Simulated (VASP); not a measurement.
## Ga3Se: single point with PBE+D3(BJ)

Ga3Se:

```
Ga Se
1.0
     4.34131    0.00218    0.00062
     0.00218    4.48009   -0.00067
     0.00062   -0.00067    4.37796
Ga Se
3 1
Direct
  0.00085 0.50214 0.49714
  0.50298 0.00057 0.50613
  0.50085 0.49740 0.00637
  0.99346 0.00005 0.99353
```

| Item | Value |
| --- | --- |
| Program | VASP 6.6.1 |
| Task | single point |
| Functional | PBE |
| Dispersion | D3(BJ) |
| Potentials or basis | VASP PAW PBE potentials, release 64 (Ga_d, Se) |
| Cutoff | 500 eV |
| k mesh | 4 × 4 × 4 |
| Occupations | fermi-dirac, width 0.1 eV |
| Spin | no spin polarisation |
| Dipole correction | no |
| Further INCAR settings | ALGO = Normal; EDIFF = 1e-06; NBANDS = 30 |

| Item | Value |
| --- | --- |
| Pressure | -1.6 GPa |
| Largest force | 0.033 eV/Å |
| Dispersion energy per atom | -0.300 eV |

Forces on the atoms (eV/Å):
```
Ga   0.028  0.000  0.018
Ga  -0.028 -0.006 -0.008
Ga  -0.022  0.007 -0.017
Se   0.022 -0.002  0.007
```

Levels at points of the mesh, in eV from the Fermi level:
| k point | band 19 | band 20 | band 21 | band 22 | band 23 | band 24 | band 25 | band 26 |
| --- | --- | --- | --- | --- | --- | --- | --- | --- |
| (0.00, 0.00, 0.00) | -3.79 | -3.71 | -2.96 | -2.66 | 1.59 | 1.62 | 1.65 | 4.42 |
| (0.50, 0.00, 0.00) | -2.93 | -2.77 | -2.22 | -1.09 | -0.44 | -0.16 | 1.07 | 4.07 |
| (0.00, 0.50, 0.00) | -2.86 | -2.80 | -2.02 | -1.02 | -0.34 | -0.25 | 1.26 | 3.91 |
| (0.50, 0.50, 0.00) | -6.51 | -2.18 | -0.76 | -0.66 | -0.55 | 1.46 | 1.66 | 1.69 |
| (0.00, 0.00, 0.50) | -2.95 | -2.74 | -2.20 | -1.02 | -0.48 | -0.13 | 1.12 | 4.13 |
| (0.50, 0.00, 0.50) | -6.40 | -2.26 | -1.00 | -0.87 | -0.84 | 1.12 | 1.51 | 1.53 |
| (0.00, 0.50, 0.50) | -6.55 | -2.15 | -0.68 | -0.56 | -0.48 | 1.58 | 1.71 | 1.76 |
| (0.50, 0.50, 0.50) | -5.12 | -4.98 | -4.94 | -4.89 | -3.61 | 3.80 | 4.15 | 4.27 |

Run time: 28 s on 1 thread of Intel(R) Xeon(R) 6975P-C (Granite Rapids), with other jobs on the host, peak memory 0.23 GiB.

Caveat: the k points lie up to 0.36 Å⁻¹ apart; pairwise dispersion overbinds metals, which lowers pressure and volume.
